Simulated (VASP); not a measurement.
# AlFe (Pm-3m) in VASP: further runs

Runs on AlFe. Level: PBE. Tasks: single point.

All numbers are computed with VASP 6.6.1; they aren't measurements. Logs are shortened: lines on timing, memory, paths and dates and some standing lists are left out, and cuts for length are marked.

### Step 1. The cell of the first run

Symmetry: Pm-3m, No. 221, cubic system. Conventional cell: a = 2.850 Å, b = 2.850 Å, c = 2.850 Å, α = 90.00°, β = 90.00°, γ = 90.00°. Within 3.3 Å of Al (site symmetry m-3m) lie 8 Fe at 2.47 Å and 6 Al at 2.85 Å. Fe (site symmetry m-3m) has 8 Al at 2.47 Å and 6 Fe at 2.85 Å within 3.3 Å.

### Step 2. Single point, PBE (11.57 Å³/atom)

The input, INCAR:

```
SYSTEM = AlFe
ALGO     = Normal         ! electronic algorithm
EDIFF    = 1E-6           ! SCF threshold, eV
ENCUT    = 600            ! plane-wave cutoff, eV
GGA      = PE             ! functional
GGA_COMPAT= .False.      
ISIF     = 2              ! what is computed and relaxed
ISMEAR   = 0              ! smearing method
LASPH    = .True.         ! aspherical terms in the spheres
LCHARG   = .True.         ! write CHGCAR
LELF     = .True.         ! ELF
LREAL    = .False.        ! projectors in reciprocal space
LVHAR    = .True.       
LWAVE    = .False.        ! write WAVECAR
NBANDS   = 12             ! bands
NELM     = 120            ! most SCF steps
PREC     = Accurate       ! precision mode
SIGMA    = 0.05           ! smearing width, eV
```

The input, KPOINTS:

```
k-points
0
Gamma
  16 16 16
  0 0 0
```

The input, POSCAR:

```
AlFe
1.0
    2.8495927234      0.0000000000      0.0000000000
    0.0000000000      2.8495927234      0.0000000000
    0.0000000000      0.0000000000      2.8495927234
Al Fe
1 1
Direct
    0.0000000000      0.0000000000      0.0000000000
    0.5000000000      0.5000000000      0.5000000000
```

Potentials or basis: VASP PAW PBE potentials, release 64 (Al, Fe).

Started as:

```bash
> cat potpaw_PBE.64/Al/POTCAR potpaw_PBE.64/Fe/POTCAR > POTCAR
> mpirun -np 1 vasp_std > vasp.out
```

OUTCAR:

```text
SYSTEM = AlFe
   EDIFF = 1E-6
   ENCUT = 600
   GGA = PE
   ISIF = 2
   ISMEAR = 0
   LASPH = .True.
   LREAL = .False.
   NELM = 120
   PREC = Accurate

 ion  position               nearest neighbor table
   1  0.000  0.000  0.000-   2 2.47   2 2.47   2 2.47   2 2.47   2 2.47   2 2.47   2 2.47   2 2.47

   2  0.500  0.500  0.500-   1 2.47   1 2.47   1 2.47   1 2.47   1 2.47   1 2.47   1 2.47   1 2.47

  LATTYP: Found a simple cubic cell.
 ALAT       =     2.8495927234

  Lattice vectors:

 A1 = (   2.8495927234,   0.0000000000,   0.0000000000)
 A2 = (   0.0000000000,   2.8495927234,   0.0000000000)
 A3 = (   0.0000000000,   0.0000000000,   2.8495927234)

Analysis of symmetry for initial positions (statically):
=====================================================================
 Subroutine PRICEL returns:
 Original cell was already a primitive cell.

 Routine SETGRP: Setting up the symmetry group for a
 simple cubic supercell.

 Subroutine GETGRP returns: Found 48 space group operations
 (whereof 48 operations were pure point group operations)
 out of a pool of 48 trial point group operations.

The static configuration has the point symmetry O_h .

Analysis of symmetry for dynamics (positions and initial velocities):
=====================================================================
 Subroutine PRICEL returns:
 Original cell was already a primitive cell.

 Routine SETGRP: Setting up the symmetry group for a
 simple cubic supercell.

 Subroutine GETGRP returns: Found 48 space group operations
 (whereof 48 operations were pure point group operations)
 out of a pool of 48 trial point group operations.

The dynamic configuration has the point symmetry O_h .

 Subroutine INISYM returns: Found 48 space group operations
 (whereof 48 operations are pure point group operations),
 and found     1 'primitive' translations

----------------------------------------------------------------------------------------

                                     Primitive cell

  volume of cell :      23.1392

  direct lattice vectors                    reciprocal lattice vectors
     2.849592723  0.000000000  0.000000000     0.350927342  0.000000000  0.000000000
     0.000000000  2.849592723  0.000000000     0.000000000  0.350927342  0.000000000
     0.000000000  0.000000000  2.849592723     0.000000000  0.000000000  0.350927342

  length of vectors
     2.849592723  2.849592723  2.849592723     0.350927342  0.350927342  0.350927342

  position of ions in fractional coordinates (direct lattice)
     0.000000000  0.000000000  0.000000000
[... 89 lines left out ...]
   NELECT =      11.0000    total number of electrons
   NUPDOWN=      -1.0000    fix difference up-down
   EMIN   =  10.00;   EMAX   =-10.00  energy-range for DOS
   EFERMI =   0.00;   METHOD = LEGACY
   ISMEAR =     0;   SIGMA  =   0.05  broadening in eV -4-tet -1-fermi 0-gaus
   EFERMI_NEDOS =   21; number of points for ismear=-14 and -15
   IALGO  =     38    algorithm
   IMIX   =      4    mixing-type and parameters
     AMIX     =   0.40;   BMIX     =  1.00
     AMIX_MAG =   1.60;   BMIX_MAG =  1.00
  volume/ion in A,a.u.               =      11.57        78.08
  Fermi-wavevector in a.u.,A,eV,Ry     =   1.277682  2.414470 22.211136  1.632472
  Thomas-Fermi vector in A             =   2.410268
   LORBIT       =      0    0 simple, 1 ext, 2 COOP (PROOUT), +10 PAW based schemes
   GGA     = PE    functional components
   LHFCALC =     F    Hartree Fock is set to
   AEXX    =    0.0000 exact exchange contribution
   IVDW    =     0    specifies the selected vdW correction
   LEPSILON=     F    determine dielectric tensor
   LRPA    =     F    only Hartree local field effects (RPA)
 non-spin polarized calculation
 Gauss-broadening in eV      SIGMA  =   0.05
  energy-cutoff  :      600.00
  volume of cell :       23.14
 maximum number of plane-waves:       804
 NGX is ok and might be reduce to    24

 number of electron      11.0000002 magnetization

 Free energy of the ion-electron system (eV)
  ---------------------------------------------------
  ext. energy  EPLUGINS =         0.00000000
  ---------------------------------------------------
  free energy    TOTEN  =       -12.60915685 eV

  energy without entropy =      -12.60572248  energy(sigma->0) =      -12.60743967

 E-fermi :   8.1610     XC(G=0): -12.2705

 val. band max:        8.1586204524   @ k =   0.1250   0.1250   0.0625
 cond. band min:       8.1772339567   @ k =   0.3750   0.3750   0.3125
 fundamental gap:      0.0186135043
 Fermi energy:         8.1609916205

 k-point     1 :       0.0000    0.0000    0.0000
  band No.  band energies     occupation
      1      -2.2650      2.00000
      2       5.8801      2.00000
      3       5.8801      2.00000
      4       8.3298      0.00000
      5       8.3298      0.00000
      6       8.3298      0.00000
      7      14.8212      0.00000
      8      14.8212      0.00000
      9      14.8212      0.00000
     10      17.7785      0.00000
     11      17.7785      0.00000
     12      24.5120      0.00000
[... 331 lines left out ...]
 k-point    24 :       0.5000    0.1250    0.0000
  band No.  band energies     occupation
      1       2.1556      2.00000
      2       2.5002      2.00000
      3       6.6403      2.00000
      4       7.1615      2.00000
      5       7.3356      2.00000
      6       8.3112      0.00002
      7       9.4826      0.00000
      8      16.1850      0.00000
      9      17.6407      0.00000
     10      20.0675      0.00000
     11      20.5585      0.00000
     12      20.6791      0.00000

 [... further k-points ...]

------------------------ aborting loop because EDIFF is reached ----------------------------------------

  FORCE on cell =-STRESS in cart. coord.  units (eV):
  Direction    XX          YY          ZZ          XY          YZ          ZX
  --------------------------------------------------------------------------------------
  -------------------------------------------------------------------------------------
  Total        0.5400325      0.5400325      0.5400325     -0.0000000      0.0000000     -0.0000000
  in kB       37.3922948     37.3922948     37.3922948     -0.0000000      0.0000000     -0.0000000
  external PRESSURE =      37.3922948 kB  Pullay stress =       0.0000000 kB

 VOLUME and BASIS-vectors are now :
 -----------------------------------------------------------------------------
  energy-cutoff  :      600.00
  volume of cell :       23.14
      direct lattice vectors                 reciprocal lattice vectors
     2.849592723  0.000000000  0.000000000     0.350927342  0.000000000  0.000000000
     0.000000000  2.849592723  0.000000000     0.000000000  0.350927342  0.000000000
     0.000000000  0.000000000  2.849592723     0.000000000  0.000000000  0.350927342

 POSITION                                       TOTAL-FORCE (eV/Angst)
 -----------------------------------------------------------------------------------
      0.00000      0.00000      0.00000         0.000000      0.000000      0.000000
      1.42480      1.42480      1.42480         0.000000      0.000000      0.000000
 -----------------------------------------------------------------------------------
    total drift:                                0.000000     -0.000000     -0.000000

  FREE ENERGIE OF THE ION-ELECTRON SYSTEM (eV)
  ---------------------------------------------------
  free  energy   TOTEN  =       -12.6091568474 eV

  energy  without entropy=      -12.6057224834  energy(sigma->0) =      -12.60743967
```

stdout:

```text
POSCAR found type information on POSCAR AlFe
 POSCAR found :  2 types and       2 ions
 scaLAPACK will be used
 LDA part: xc-table for (Slater+PW92), standard interpolation
 POSCAR, INCAR and KPOINTS ok, starting setup
 FFT: planning ... GRIDC
 FFT: planning ... GRID_SOFT
 FFT: planning ... GRID
 WAVECAR not read
 entering main loop
```

Wall time 32 s (1 thread of Intel Xeon 8481C, shared host); peak memory 0.19 GiB.

Results:

```yaml
Free_energy: -12.6092 eV
Pressure: 3.7 GPa
Band_gap_on_the_k_mesh: zero (an odd number of electrons rules out a gap without spin polarisation)
```

Caveat: the cell stands under pressure; the run has no spin polarisation. Spin polarisation is off, so any magnetic state and its effect on volume and gap are missing.

### Step 3. Single point, PBE (12.04 Å³/atom)

This run uses another cell than the first one, of 12.04 Å³/atom.

The input, INCAR:

```
SYSTEM = AlFe
PREC = Accurate
ENCUT = 600
EDIFF = 1E-6
ISMEAR = 0
SIGMA = 0.05
LREAL = .FALSE.
LASPH = .TRUE.
NELM = 120
ALGO = Normal
ISIF = 2
LWAVE = .FALSE.
LCHARG = .FALSE.
GGA = PE
NBANDS = 12
GGA_COMPAT = .FALSE.
```

The input, KPOINTS:

```
Automatic mesh
0
G
  16 16 16
  0 0 0
```

The input, POSCAR:

```
AlFe
1.0
    2.8878468549      0.0000000000      0.0000000000
    0.0000000000      2.8878468549      0.0000000000
    0.0000000000      0.0000000000      2.8878468549
Al Fe
1 1
Direct
    0.0000000000      0.0000000000      0.0000000000
    0.5000000000      0.5000000000      0.5000000000
```

Potentials or basis: VASP PAW PBE potentials, release 64 (Al, Fe).

Started as:

```bash
> cat potpaw_PBE.64/Al/POTCAR potpaw_PBE.64/Fe/POTCAR > POTCAR
> mpirun -np 1 vasp_std > vasp.out
```

It took 20 s on 1 thread of Intel Xeon 8481C, shared host; peak memory 0.19 GiB.

The run converged. Its results:

| Property | Result |
| --- | --- |
| Free energy | -12.6094 eV |
| Pressure | -3.4 GPa |
| Band gap on the k mesh | zero (an odd number of electrons rules out a gap without spin polarisation) |

Levels at points of the mesh, in eV from the Fermi level:
```csv
k point,band 4,band 5,band 6,band 7,band 8,band 9
"(0.00, 0.00, 0.00)",0.16,0.16,0.16,6.42,6.42,6.42
"(0.50, 0.00, 0.00)",-0.82,-0.82,0.28,1.25,8.76,11.13
"(0.50, 0.50, 0.00)",-1.98,-0.57,-0.57,0.83,3.48,4.32
"(0.50, 0.50, 0.50)",0.87,0.87,3.11,3.11,3.11,4.23
```

Caveat: the cell stands under tension; the run has no spin polarisation. Spin polarisation is off, so any magnetic state and its effect on volume and gap are missing.
